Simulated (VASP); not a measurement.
# WSeS in VASP: single point with PBEsol+D4

Aim: the single point of WSeS with PBEsol+D4.

Everything below comes from runs of VASP 6.6.1. Logs are shortened: lines on timing, memory, paths and dates and some standing lists are left out, and cuts for length are marked.

### 1 The cell of the first run

The cell holds a slab with vacuum, 3 atoms: a = 3.160 Å, b = 3.160 Å, c = 24.540 Å, α = 90.00°, β = 90.00°, γ = 120.00°.

### 2 Single point, PBEsol+D4

Contents of INCAR:

```
SYSTEM = WSeS
PREC = Accurate
ENCUT = 400
EDIFF = 1E-6
ISMEAR = 0
SIGMA = 0.04
LREAL = .False.
LASPH = .True.
NELM = 120
ALGO = Normal
ISIF = 2
LWAVE = .False.
LCHARG = .False.
LDIPOL = .True.
IDIPOL = 3
DIPOL = 0.5 0.5 0.635
GGA = PS
IVDW = 13
NBANDS = 20
GGA_COMPAT = .False.
NELMDL = -8
```

Contents of KPOINTS:

```
Automatic mesh
0
Gamma
  12 12 1
  0 0 0
```

Contents of POSCAR:

```
WSeS
1.0
    3.1601062658      0.0000000000      0.0000000000
   -1.5800531329      2.7367323049      0.0000000000
    0.0000000000      0.0000000000     24.5400000000
S W Se
1 1 1
Direct
    0.6666666667      0.3333333333      0.5692508515
    0.3333333333      0.6666666667      0.6323015322
    0.6666666667      0.3333333333      0.7024806964
```

Potentials or basis: VASP PAW PBE potentials, release 64 (S, W_sv, Se).

Started as:

```console
$ cat potpaw_PBE.64/S/POTCAR potpaw_PBE.64/W_sv/POTCAR potpaw_PBE.64/Se/POTCAR > POTCAR
$ mpirun -np 1 vasp_std > vasp.out
```

OUTCAR:

```text
SYSTEM = WSeS
   PREC = Accurate
   ENCUT = 400
   EDIFF = 1E-6
   ISMEAR = 0
   LREAL = .False.
   LASPH = .True.
   NELM = 120
   ISIF = 2
   GGA = PS
   IVDW = 13
   NELMDL = -8

 ion  position               nearest neighbor table
   1  0.667  0.333  0.569-   2 2.39   2 2.39   2 2.39
   2  0.333  0.667  0.632-   1 2.39   1 2.39   1 2.39   3 2.51   3 2.51   3 2.51
   3  0.667  0.333  0.702-   2 2.51   2 2.51   2 2.51

  LATTYP: Found a hexagonal cell.
 ALAT       =     3.1601062658
 C/A-ratio  =     7.7655616413

  Lattice vectors:

 A1 = (   3.1601062658,   0.0000000000,   0.0000000000)
 A2 = (  -1.5800531329,   2.7367323049,   0.0000000000)
 A3 = (   0.0000000000,   0.0000000000,  24.5400000000)

Analysis of symmetry for initial positions (statically):
=====================================================================
 Subroutine PRICEL returns:
 Original cell was already a primitive cell.

 Routine SETGRP: Setting up the symmetry group for a
 hexagonal supercell.

 Subroutine GETGRP returns: Found  6 space group operations
 (whereof  6 operations were pure point group operations)
 out of a pool of 24 trial point group operations.

The static configuration has the point symmetry C_3v.

Analysis of symmetry for dynamics (positions and initial velocities):
=====================================================================
 Subroutine PRICEL returns:
 Original cell was already a primitive cell.

 Routine SETGRP: Setting up the symmetry group for a
 hexagonal supercell.

 Subroutine GETGRP returns: Found  6 space group operations
 (whereof  6 operations were pure point group operations)
 out of a pool of 24 trial point group operations.

The dynamic configuration has the point symmetry C_3v.

 Subroutine INISYM returns: Found  6 space group operations
 (whereof  6 operations are pure point group operations),
 and found     1 'primitive' translations

----------------------------------------------------------------------------------------

                                     Primitive cell

  volume of cell :     212.2309

  direct lattice vectors                    reciprocal lattice vectors
     3.160106266  0.000000000  0.000000000     0.316445055  0.182699637  0.000000000
[... 83 lines left out ...]
   LREAL  =      F    real-space projection
   EDIFFG = 0.1E-04   stopping-criterion for IOM
   NSW    =      0    number of steps for IOM
   IBRION =     -1    ionic relax: 0-MD 1-quasi-New 2-CG
   NFREE  =      0    steps in history (QN), initial steepest desc. (CG)
   ISIF   =      2    stress and relaxation
   ISYM   =      2    0-nonsym 1-usesym 2-fastsym
   POTIM  = 0.5000    time-step for ionic-motion
   TEBEG  =    0.0;   TEEND  =   0.0 temperature during run
   PSTRESS=    0.0 pullay stress
   NELECT =      26.0000    total number of electrons
   NUPDOWN=      -1.0000    fix difference up-down
   EMIN   =  10.00;   EMAX   =-10.00  energy-range for DOS
   EFERMI =   0.00;   METHOD = LEGACY
   ISMEAR =     0;   SIGMA  =   0.04  broadening in eV -4-tet -1-fermi 0-gaus
   EFERMI_NEDOS =   21; number of points for ismear=-14 and -15
   IALGO  =     38    algorithm
   IMIX   =      4    mixing-type and parameters
     AMIX     =   0.40;   BMIX     =  1.00
     AMIX_MAG =   1.60;   BMIX_MAG =  1.00
  volume/ion in A,a.u.               =      70.74       477.40
  Fermi-wavevector in a.u.,A,eV,Ry     =   0.813073  1.536486  8.994653  0.661088
  Thomas-Fermi vector in A             =   1.922732
   LORBIT       =      0    0 simple, 1 ext, 2 COOP (PROOUT), +10 PAW based schemes
   GGA     = PS    functional components
   LHFCALC =     F    Hartree Fock is set to
   AEXX    =    0.0000 exact exchange contribution
   IVDW    =    13    specifies the selected vdW correction
   LEPSILON=     F    determine dielectric tensor
   LRPA    =     F    only Hartree local field effects (RPA)
 non-spin polarized calculation
 Gauss-broadening in eV      SIGMA  =   0.04
  energy-cutoff  :      400.00
  volume of cell :      212.23
 maximum number of plane-waves:      3877
 NGX is ok and might be reduce to    24
   NGX = 11   NGY = 11   NGZ = 81

 dipolmoment           0.000000      0.000000      0.000019 electrons x Angstroem

 number of electron      25.9999997 magnetization

 dipolmoment           0.000000      0.000000     -0.033057 electrons x Angstroem

 Free energy of the ion-electron system (eV)
  ---------------------------------------------------
  ext. energy  EPLUGINS =         0.00000000
  ---------------------------------------------------
  free energy    TOTEN  =       -24.19000140 eV

  energy without entropy =      -24.19000140  energy(sigma->0) =      -24.19000140

 E-fermi :  -1.9567     XC(G=0):  -3.3014

 val. band max:       -2.2781290571   @ k =   0.3333   0.3333   0.0000
 cond. band min:      -0.5202927321   @ k =   0.1667   0.1667   0.0000
 fundamental gap:      1.7578363251
 Fermi energy:        -1.9567044905

 k-point     1 :       0.0000    0.0000    0.0000
  band No.  band energies     occupation
      1     -76.1101      2.00000
      2     -40.4224      2.00000
      3     -40.1930      2.00000
      4     -40.1930      2.00000
      5     -17.3577      2.00000
      6     -15.7851      2.00000
[... 426 lines left out ...]
     19       4.7721      0.00000
     20       6.9052      0.00000

------------------------ aborting loop because EDIFF is reached ----------------------------------------

 vacuum level on the upper side and lower side of the slab       (xc-potential included)        -0.353         0.324

  DFT-D4 for vdW energy calculation

  Edisp (eV):   -0.56516

  FORCE on cell =-STRESS in cart. coord.  units (eV):
  Direction    XX          YY          ZZ          XY          YZ          ZX
  --------------------------------------------------------------------------------------
  -------------------------------------------------------------------------------------
  Total       0.99537     0.99537     0.16716     0.00000     0.00000     0.00000
  in kB       7.51426     7.51426     1.26196     0.00000     0.00000     0.00000
  external pressure =        5.43 kB  Pullay stress =        0.00 kB

 VOLUME and BASIS-vectors are now :
 -----------------------------------------------------------------------------
  energy-cutoff  :      400.00
  volume of cell :      212.23
      direct lattice vectors                 reciprocal lattice vectors
     3.160106266  0.000000000  0.000000000     0.316445055  0.182699637  0.000000000
    -1.580053133  2.736732305  0.000000000     0.000000000  0.365399275  0.000000000
     0.000000000  0.000000000 24.540000000     0.000000000  0.000000000  0.040749796

 POSITION                                       TOTAL-FORCE (eV/Angst)
 -----------------------------------------------------------------------------------
      1.58005      0.91224     13.96942        -0.000000      0.000000     -0.049639
     -0.00000      1.82449     15.51668         0.000000      0.000000     -0.014420
      1.58005      0.91224     17.23888         0.000000     -0.000000      0.064059
 -----------------------------------------------------------------------------------
    total drift:                                0.000000      0.000000     -0.000214

  FREE ENERGIE OF THE ION-ELECTRON SYSTEM (eV)
  ---------------------------------------------------
  free  energy   TOTEN  =       -24.7551574827 eV

  energy  without entropy=      -24.7551574827  energy(sigma->0) =      -24.75515748

 vacuum level on the upper side and lower side of the slab         2.701         3.404
```

stdout:

```text
POSCAR found type information on POSCAR S W Se
 POSCAR found :  3 types and       3 ions
 scaLAPACK will be used
 -----------------------------------------------------------------------------
|                                                                             |
|                                                                             |
|     You enforced a specific xc type in the INCAR file but a different       |
|     I HOPE YOU KNOW WHAT YOU ARE DOING!                                     |
|                                                                             |
 -----------------------------------------------------------------------------

 LDA part: xc-table for (Slater+PW92), standard interpolation
 POSCAR, INCAR and KPOINTS ok, starting setup
 FFT: planning ... GRIDC
 FFT: planning ... GRID_SOFT
 FFT: planning ... GRID
 WAVECAR not read
 entering main loop
```

Run time: 2 min. Hardware: 1 thread of AMD EPYC 7R13 (Zen 3), shared host; peak memory 0.28 GiB.

What came out:

```
Free energy                : -24.7552 eV
Largest force              : 0.064 eV/Å
Band gap on the k mesh     : 1.76 eV (least direct gap 2.04 eV)
Dispersion energy per atom : -0.188 eV
```

Forces in eV/Å, atoms in the order of the input:
```
S    0.000  0.000 -0.050
W    0.000  0.000 -0.014
Se   0.000  0.000  0.064
```

Caveat: the PAW data sets were made with another functional, which shifts forces and pressure a little; spin-orbit coupling is left out, which moves the levels of the heavy elements.
